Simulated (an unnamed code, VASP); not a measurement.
**Two plane-wave programs on TiAl3**

File INCAR:

```
SYSTEM = TiAl3
PREC = Accurate
ENCUT = 600
EDIFF = 1E-7
ISMEAR = 0
SIGMA = 0.1
LREAL = .FALSE.
LASPH = .TRUE.
NELM = 100
ALGO = Normal
ISIF = 3
LWAVE = .FALSE.
LCHARG = .FALSE.
GGA = PE
IBRION = 2
NSW = 90
EDIFFG = -0.04
```

Contents of KPOINTS:

```
Automatic mesh
0
G
  6 6 4
  0 0 0
```

Contents of POSCAR:

```
TiAl3
1.0
    1.8670237000     -3.1707657900      0.0000000000
    1.8670237000      3.1707657900      0.0000000000
    0.0000000000      0.0000000000      4.9768161000
Ti Al
1 3
Direct
    0.0000000000      0.0000000000      0.5000000000
    0.5000000000      0.5000000000      0.6845539500
    0.5000000000      0.5000000000      0.3154460500
    0.5000000000      0.5000000000      0.0000000000
```

Input for the unnamed code:

```yaml
crystal:
  lattice:
    - [1.8670237, -3.17076579, 0.0]
    - [1.8670237, 3.17076579, 0.0]
    - [0.0, 0.0, 4.9768161]
  atoms:
    - { symbol: Ti, position: [0.0, 0.0, 0.5] }
    - { symbol: Al, position: [0.5, 0.5, 0.68455395] }
    - { symbol: Al, position: [0.5, 0.5, 0.31544605] }
    - { symbol: Al, position: [0.5, 0.5, 0.0] }
basis:
  ecutwfc: 420
kpoints:
  mp_grid: { grid: [6, 6, 4] }
hamiltonian:
  xc: pbe
scf:
  occupations: { method: gaussian, width: 0.1 }
  lower_state_search: "off"
output:
  forces: true
  stress: true
  eigenvalues: true
relax:
  adjacent_minimum: "off"
  f_tol: 0.04
  max_steps: 70
  cell: { stress_tol: 0.4 }
```

Alike in both runs: task relaxation of cell and atoms; functional PBE; k mesh 6 × 6 × 4; occupations gaussian, width 0.1 eV; no spin polarisation.

```csv
,VASP,unnamed code
version,VASP 6.6.1,unnamed code
potentials or method,"VASP PAW PBE potentials, release 64 (Ti_sv, Al), cutoff 600 eV","scalar-relativistic, plane waves, PAW"
valence electrons in the cell,21,21
```

The unnamed code gave:

* gap on the k mesh at the Fermi level, each at its own relaxed structure (eV): none
* relaxed volume (Å³/atom): 18.29
* relaxed cell length with the largest relative difference (Å): 9.318

Q: Which values does VASP return?

A: gap on the k mesh at the Fermi level, each at its own relaxed structure (eV): none; relaxed volume (Å³/atom): 17.98; relaxed cell length with the largest relative difference (Å): 9.105.

A gap of «none» marks a metal or a gap that the smearing closes.

Noted on VASP's run: the volume moved by over 15 %.

Run times:

|  | unnamed code | VASP |
| --- | --- | --- |
| wall time | 92 s | not given |
| run on | 1 thread | 1 core |
| processor | Intel Xeon at 2.7 GHz | Intel Xeon 6975P-C (Granite Rapids) |
| launch command | `dft run input.yaml --threads 1 --pin off --max-ram 2560MiB --backend cpu --events-out ev --progress --plain --runs-dir out` | `mpirun -np 1 vasp_std > vasp.out` |

Each time is that of a single run on a shared host, so it is rough. The unnamed code's time covers its whole relaxation, of 27 steps. The unnamed code was a development build. These times show the scale of the cost.
